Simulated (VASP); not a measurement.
# Ir (C2/m) in VASP: single point with LDA

Aim: the single point of Ir with LDA.

Program: VASP 6.6.1. These are calculated values, not measurements. Logs are shortened: lines on timing, memory, paths and dates and some standing lists are left out, and cuts for length are marked.

### 1 The cell of the first run

Symmetry: C2/m, No. 12, monoclinic system. The conventional cell has a = 3.811 Å, b = 3.811 Å, c = 3.811 Å, α = 90.00°, β = 90.00°, γ = 90.00°. Within 3.4 Å of Ir (site symmetry m) lie 12 Ir at 2.61 to 2.78 Å.

### 2 Single point, LDA (atoms displaced along several vibrational modes)

Input file INCAR:

```
PREC = Accurate
ENCUT = 520
EDIFF = 1E-6
ISMEAR = 0
SIGMA = 0.15
LREAL = F
LASPH = T
NELM = 100
ALGO = Fast
ISIF = 2
LWAVE = F
LCHARG = T
LELF = T
LVHAR = T
NBANDS = 16
```

Input file KPOINTS:

```
Automatic mesh
0
Gamma
  16 16 12
```

Input file POSCAR:

```
Ir
1.0
    0.0000000000     -1.9054060557     -1.9054060557
    0.0000000000      1.9054060557     -1.9054060557
    3.8108121114      0.0000000000      0.0000000000
Ir
2
Direct
    0.5100765923      0.4899234077      0.4943843991
   -0.0100765923      0.0100765923      0.0056156009
```

Potentials or basis: VASP PAW LDA potentials, release 64 (Ir).

Launch:

```sh
cat potpaw_LDA.64/Ir/POTCAR > POTCAR
mpirun -np 1 vasp_std > vasp.out
```

OUTCAR:

```text
PREC = Accurate
   ENCUT = 520
   EDIFF = 1E-6
   ISMEAR = 0
   LREAL = F
   LASPH = T
   NELM = 100
   ISIF = 2

 ion  position               nearest neighbor table
   1  0.510  0.490  0.494-   2 2.61   2 2.67   2 2.67   2 2.67   2 2.72   2 2.73   2 2.73   2 2.78

   2  0.990  0.010  0.006-   1 2.61   1 2.67   1 2.67   1 2.67   1 2.72   1 2.73   1 2.73   1 2.78

  LATTYP: Found a simple tetragonal cell.
 ALAT       =     2.6946510858
 C/A-ratio  =     1.4142135624

  Lattice vectors:

 A1 = (   0.0000000000,  -1.9054060557,  -1.9054060557)
 A2 = (   0.0000000000,   1.9054060557,  -1.9054060557)
 A3 = (   3.8108121114,   0.0000000000,   0.0000000000)

Analysis of symmetry for initial positions (statically):
=====================================================================
 Subroutine PRICEL returns:
 Original cell was already a primitive cell.

 Routine SETGRP: Setting up the symmetry group for a
 simple tetragonal supercell.

 Subroutine GETGRP returns: Found  4 space group operations
 (whereof  2 operations were pure point group operations)
 out of a pool of 16 trial point group operations.

The static configuration has the point symmetry C_1h.
 The point group associated with its full space group is C_2h.

Analysis of symmetry for dynamics (positions and initial velocities):
=====================================================================
 Subroutine PRICEL returns:
 Original cell was already a primitive cell.

 Routine SETGRP: Setting up the symmetry group for a
 simple tetragonal supercell.

 Subroutine GETGRP returns: Found  4 space group operations
 (whereof  2 operations were pure point group operations)
 out of a pool of 16 trial point group operations.

The dynamic configuration has the point symmetry C_1h.
 The point group associated with its full space group is C_2h.

 Subroutine INISYM returns: Found  4 space group operations
 (whereof  2 operations are pure point group operations),
 and found     1 'primitive' translations

----------------------------------------------------------------------------------------

                                     Primitive cell

  volume of cell :      27.6709

  direct lattice vectors                    reciprocal lattice vectors
     0.000000000 -1.905406056 -1.905406056     0.000000000 -0.262411258 -0.262411258
     0.000000000  1.905406056 -1.905406056     0.000000000  0.262411258 -0.262411258
     3.810812111  0.000000000  0.000000000     0.262411258  0.000000000  0.000000000

  length of vectors
     2.694651086  2.694651086  3.810812111     0.371105560  0.371105560  0.262411258

  position of ions in fractional coordinates (direct lattice)
     0.510076592  0.489923408  0.494384399
     0.989923408  0.010076592  0.005615601

  ion indices of the primitive-cell ions
   primitive index   ion index
                 1           1
                 2           2

----------------------------------------------------------------------------------------

 KPOINTS: Automatic mesh

Automatic generation of k-mesh.
 Grid dimensions read from file:
 generate k-points for:   16   16   12

 Generating k-lattice:

  Cartesian coordinates                     Fractional coordinates (reciprocal lattice)
     0.000000000 -0.016400704 -0.016400704     0.062500000  0.000000000  0.000000000
     0.000000000  0.016400704 -0.016400704     0.000000000  0.062500000  0.000000000
     0.021867605  0.000000000  0.000000000     0.000000000  0.000000000  0.083333333

  Length of vectors
     0.023194097  0.023194097  0.021867605

  Shift w.r.t. Gamma in fractional coordinates (k-lattice)
     0.000000000  0.000000000  0.000000000

 Subroutine IBZKPT returns following result:
 ===========================================

 Found    826 irreducible k-points:

 Following reciprocal coordinates:
            Coordinates               Weight
  0.000000  0.000000  0.000000      1.000000
  0.062500  0.000000  0.000000      4.000000
  0.125000  0.000000  0.000000      4.000000
  0.187500  0.000000  0.000000      4.000000
  0.250000  0.000000  0.000000      4.000000
  0.312500  0.000000  0.000000      4.000000
[... 16 lines left out ...]
 -0.062500  0.437500  0.000000      4.000000
  0.500000  0.062500  0.000000      4.000000
 [... further k-points ...]
   k-points           NKPTS =    826   k-points in BZ     NKDIM =    826   number of bands    NBANDS=     16
   number of dos      NEDOS =    301   number of ions     NIONS =      2
   total plane-waves  NPLWV =  11200
   dimension x,y,z NGX =    20 NGY =   20 NGZ =   28
   dimension x,y,z NGXF=    40 NGYF=   40 NGZF=   56
   ions per type =               2
   NGX,Y,Z   is equivalent  to a cutoff of  12.34, 12.34, 12.21 a.u.
   NGXF,Y,Z  is equivalent  to a cutoff of  24.68, 24.68, 24.43 a.u.
 SYSTEM =  unknown system
   PREC   = accura    normal or accurate (medium, high low for compatibility)
   ISTART =      0    job   : 0-new  1-cont  2-samecut
   ICHARG =      2    charge: 1-file 2-atom 10-const
   ISPIN  =      1    spin polarized calculation?
   LNONCOLLINEAR =      F non collinear calculations
   LSORBIT =      F    spin-orbit coupling
   LASPH  =      T    aspherical Exc in radial PAW
   ENCUT  =  520.0 eV  38.22 Ry    6.18 a.u.   5.01  5.01  7.09*2*pi/ulx,y,z
   NELM   =    100;   NELMIN=  2; NELMDL= -5     # of ELM steps
   EDIFF  = 0.1E-05   stopping-criterion for ELM
   LREAL  =      F    real-space projection
   EDIFFG = 0.1E-04   stopping-criterion for IOM
   NSW    =      0    number of steps for IOM
   IBRION =     -1    ionic relax: 0-MD 1-quasi-New 2-CG
   NFREE  =      0    steps in history (QN), initial steepest desc. (CG)
   ISIF   =      2    stress and relaxation
   ISYM   =      2    0-nonsym 1-usesym 2-fastsym
   POTIM  = 0.5000    time-step for ionic-motion
   TEBEG  =    0.0;   TEEND  =   0.0 temperature during run
   PSTRESS=    0.0 pullay stress
   NELECT =      18.0000    total number of electrons
   NUPDOWN=      -1.0000    fix difference up-down
   EMIN   =  10.00;   EMAX   =-10.00  energy-range for DOS
   EFERMI =   0.00;   METHOD = LEGACY
   ISMEAR =     0;   SIGMA  =   0.15  broadening in eV -4-tet -1-fermi 0-gaus
   EFERMI_NEDOS =   21; number of points for ismear=-14 and -15
   IALGO  =     68    algorithm
   IMIX   =      4    mixing-type and parameters
     AMIX     =   0.40;   BMIX     =  1.00
     AMIX_MAG =   1.60;   BMIX_MAG =  1.00
  volume/ion in A,a.u.               =      13.84        93.37
  Fermi-wavevector in a.u.,A,eV,Ry     =   1.418485  2.680548 27.376284  2.012100
  Thomas-Fermi vector in A             =   2.539606
   LORBIT       =      0    0 simple, 1 ext, 2 COOP (PROOUT), +10 PAW based schemes
   GGA     = CA    functional components
   LHFCALC =     F    Hartree Fock is set to
   AEXX    =    0.0000 exact exchange contribution
   IVDW    =     0    specifies the selected vdW correction
   LEPSILON=     F    determine dielectric tensor
   LRPA    =     F    only Hartree local field effects (RPA)
 non-spin polarized calculation
 RMM-DIIS sequential band-by-band and
 Gauss-broadening in eV      SIGMA  =   0.15
  energy-cutoff  :      520.00
  volume of cell :       27.67
 maximum number of plane-waves:       776
   NGX = 11   NGY = 11   NGZ = 15

 number of electron      18.0000001 magnetization

 Free energy of the ion-electron system (eV)
  ---------------------------------------------------
  ext. energy  EPLUGINS =         0.00000000
  ---------------------------------------------------
  free energy    TOTEN  =       -20.61667028 eV

  energy without entropy =      -20.59458288  energy(sigma->0) =      -20.60562658

 E-fermi :  10.7003     XC(G=0): -14.2662

 val. band max:       10.6995160238   @ k =   0.3750   0.3125   0.4167
 cond. band min:      10.7007411390   @ k =  -0.3125   0.3750   0.2500
 fundamental gap:      0.0012251152
 Fermi energy:        10.7002574305

 k-point     1 :       0.0000    0.0000    0.0000
  band No.  band energies     occupation
      1      -0.6377      2.00000
      2       2.5235      2.00000
      3       3.0903      2.00000
      4       6.6243      2.00000
      5       6.6366      2.00000
      6       6.6871      2.00000
[... 8 lines left out ...]
     15      22.5592      0.00000
     16      25.0821      0.00000

 k-point     2 :       0.0625    0.0000    0.0000
  band No.  band energies     occupation
      1      -0.5184      2.00000
      2       2.6140      2.00000
      3       3.1752      2.00000
      4       6.5776      2.00000
      5       6.6838      2.00000
      6       6.7258      2.00000
[... 8 lines left out ...]
     15      22.8579      0.00000
     16      25.2903      0.00000

 k-point     3 :       0.1250    0.0000    0.0000
  band No.  band energies     occupation
      1      -0.1694      2.00000
      2       2.8471      2.00000
      3       3.4489      2.00000
      4       6.3837      2.00000
      5       6.8291      2.00000
      6       6.8871      2.00000
[... 8 lines left out ...]
     15      23.6949      0.00000
     16      25.8780      0.00000

 k-point     4 :       0.1875    0.0000    0.0000
  band No.  band energies     occupation
      1       0.3827      2.00000
      2       3.1513      2.00000
      3       3.9223      2.00000
      4       6.1131      2.00000
      5       7.0467      2.00000
      6       7.0864      2.00000
[... 8 lines left out ...]
     15      24.9293      0.00000
     16      26.7473      0.00000
[... 324 lines left out ...]
 k-point    22 :       0.4375    0.0625    0.0000
  band No.  band energies     occupation
      1       3.6309      2.00000
      2       4.5479      2.00000
      3       5.2646      2.00000
      4       5.4712      2.00000
      5       5.6829      2.00000
      6       6.2903      2.00000
[... 8 lines left out ...]
     15      24.0995      0.00000
     16      26.9736      0.00000

 k-point    23 :      -0.0625    0.4375    0.0000
  band No.  band energies     occupation
      1       3.6322      2.00000
      2       4.5473      2.00000
      3       5.2733      2.00000
      4       5.4767      2.00000
      5       5.6750      2.00000
      6       6.2862      2.00000
[... 8 lines left out ...]
     15      24.1048      0.00000
     16      26.9767      0.00000

 k-point    24 :       0.5000    0.0625    0.0000
  band No.  band energies     occupation
      1       4.1799      2.00000
      2       4.3619      2.00000
      3       5.2726      2.00000
      4       5.4897      2.00000
      5       5.6696      2.00000
      6       5.9822      2.00000
[... 8 lines left out ...]
     15      25.0617      0.00000
     16      25.7754      0.00000

 [... further k-points ...]

------------------------ aborting loop because EDIFF is reached ----------------------------------------

  FORCE on cell =-STRESS in cart. coord.  units (eV):
  Direction    XX          YY          ZZ          XY          YZ          ZX
  --------------------------------------------------------------------------------------
  -------------------------------------------------------------------------------------
  Total        0.7697529      0.7587164      0.5203329      0.2105018      0.0000000      0.0000000
  in kB       44.5696582     43.9306304     30.1279296     12.1883187      0.0000000      0.0000000
  external PRESSURE =      39.5427394 kB  Pullay stress =       0.0000000 kB

 VOLUME and BASIS-vectors are now :
 -----------------------------------------------------------------------------
  energy-cutoff  :      520.00
  volume of cell :       27.67
      direct lattice vectors                 reciprocal lattice vectors
     0.000000000 -1.905406056 -1.905406056     0.000000000 -0.262411258 -0.262411258
     0.000000000  1.905406056 -1.905406056     0.000000000  0.262411258 -0.262411258
     3.810812111  0.000000000  0.000000000     0.262411258  0.000000000  0.000000000

 POSITION                                       TOTAL-FORCE (eV/Angst)
 -----------------------------------------------------------------------------------
      1.88401     -0.03840     -1.90541         0.602288      0.649981      0.000000
      0.02140     -1.86701     -1.90541        -0.602288     -0.649981      0.000000
 -----------------------------------------------------------------------------------
    total drift:                               -0.000000      0.000000     -0.000000

  FREE ENERGIE OF THE ION-ELECTRON SYSTEM (eV)
  ---------------------------------------------------
  free  energy   TOTEN  =       -20.6166702788 eV

  energy  without entropy=      -20.5945828848  energy(sigma->0) =      -20.60562658
```

It took 3.3 min on 1 thread of Intel Xeon Platinum 8488C (Sapphire Rapids), shared host; peak memory 0.39 GiB.

Results:

```yaml
Free_energy: -20.6167 eV
Pressure: 4.0 GPa
Largest_force: 0.886 eV/Å
Band_gap_on_the_k_mesh: zero (bands 9 and 10 overlap by 3.32 eV)
```

Forces on the atoms (eV/Å):
```
Ir   0.602  0.650  0.000
Ir  -0.602 -0.650  0.000
```

Caveat: the cell differs from its parent crystal (atoms displaced along several vibrational modes); the cell stands under pressure; spin-orbit coupling is left out, which moves the levels of the heavy elements.
